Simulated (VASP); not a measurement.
## GaN: single point with HSE06

The system is GaN, a slab with vacuum.

```
Ga N
1.0
     3.15127    0.00000    0.00000
    -1.57564    2.72908    0.00000
     0.00000    0.00000   21.34000
Ga N
1 1
Direct
  0.33333 0.66667 0.64048
  0.00000 0.00000 0.64192
```

```
Program                            : VASP 6.6.1
Task                               : single point
Functional                         : HSE06
Potentials or basis                : VASP PAW PBE potentials, release 64 (Ga_d, N)
Cutoff                             : 520 eV
k mesh                             : 6 × 6 × 1
Occupations                        : gaussian, width 0.04 eV
Spin                               : no spin polarisation
Dipole correction                  : yes
Grid for exact exchange (PRECFOCK) : Normal
Further INCAR settings             : ALGO = Normal; EDIFF = 1e-06; NBANDS = 16
Share of exact exchange            : 0.25
Screening parameter                : 0.2079 1/Å
```

- Largest force: 0.142 eV/Å
- Band gap on the k mesh: 3.71 eV (least direct gap 3.85 eV)

Forces in eV/Å, atoms in the order of the input:
```
Ga   0.000  0.000  0.142
N    0.000  0.000 -0.142
```

Levels at points of the mesh, in eV from the valence-band top:
| k point | band 6 | band 7 | band 8 | band 9 | band 10 | band 11 | band 12 | band 13 |
| --- | --- | --- | --- | --- | --- | --- | --- | --- |
| (0.00, 0.00, 0.00) | -14.11 | -2.93 | -0.14 | -0.14 | 3.71 | 5.60 | 5.80 | 6.43 |
| (0.50, 0.00, 0.00) | -12.69 | -6.56 | -2.18 | -0.38 | 6.12 | 7.10 | 9.69 | 10.34 |

Run time: 63 min on 1 thread of Oxide Virtual Turin-like Processor, with other jobs on the host, peak memory 0.39 GiB.

Caveat: the PAW data sets were made with another functional, which shifts forces and pressure a little.
